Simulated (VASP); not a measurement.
Wanted: the native input for a VASP 6.6.1 run.

```yaml
Task: single point
Functional: PBE
Potentials_or_basis: VASP PAW PBE potentials, release 64 (Li_sv, H)
Cutoff: 520 eV
k_mesh: 3 × 3 × 3
Occupations: gaussian, width 0.1 eV
Spin: no spin polarisation
Dipole_correction: no
Further_INCAR_settings: LREAL = Auto; ALGO = Normal; EDIFF = 1e-07; NBANDS = 38
```

The structure of Li16H (a cell with a defect) lies in POSCAR:

```
Li16H
1.0
    6.9800000000      0.0000000000      0.0000000000
    0.0000000000      6.9800000000      0.0000000000
    0.0000000000      0.0000000000      6.9800000000
Li H
16 1
Direct
    0.0281912607      0.0018041547     -0.0000091691
    0.4688133238      0.0012128940     -0.0000068768
   -0.0119372493      0.5129510029     -0.0000212034
    0.0012081662      0.0015671920      0.4999892550
    0.2488061605      0.2536249284      0.2407895415
    0.5089962751      0.5137113181     -0.0000186246
    0.4958727794      0.0008614613      0.4999871060
    0.7482835244      0.2413691977      0.2424022923
   -0.0188806590      0.4917856734      0.4999918338
    0.2481537249      0.7313300860      0.2676618911
    0.2488085960      0.2536100287      0.7591855301
    0.5159244986      0.4924153295      0.4999895415
    0.7488651862      0.7642074499      0.2496449857
    0.7482812321      0.2413555874      0.7575717765
    0.2481565903      0.7313340974      0.7323040115
    0.7488628940      0.7642176218      0.7503239255
    0.2486829513      0.1472825215     -0.0000085960
```

The input as run:

INCAR

```
SYSTEM = Li16H
PREC = Accurate
ENCUT = 520
EDIFF = 1E-7
ISMEAR = 0
SIGMA = 0.1
LREAL = Auto
LASPH = .True.
NELM = 60
ALGO = Normal
ISIF = 2
LWAVE = .False.
LCHARG = .False.
GGA = PE
NBANDS = 38
```

KPOINTS

```
Automatic mesh
0
Gamma
  3 3 3
  0 0 0
```

Potentials or basis: VASP PAW PBE potentials, release 64 (Li_sv, H).

Run with:

```sh
$ cat potpaw_PBE.64/Li_sv/POTCAR potpaw_PBE.64/H/POTCAR > POTCAR
$ mpirun -np 1 vasp_std > vasp.out
```

Results of the run:

```yaml
Largest_force: 0.004 eV/Å
Band_gap_on_the_k_mesh: zero (an odd number of electrons rules out a gap without spin polarisation)
```

Wall time 4.1 min on 1 thread of Intel(R) Xeon(R) Platinum 8259CL CPU @ 2.50GHz (Skylake/Cascade Lake), with other jobs on the host, peak memory 0.41 GiB.
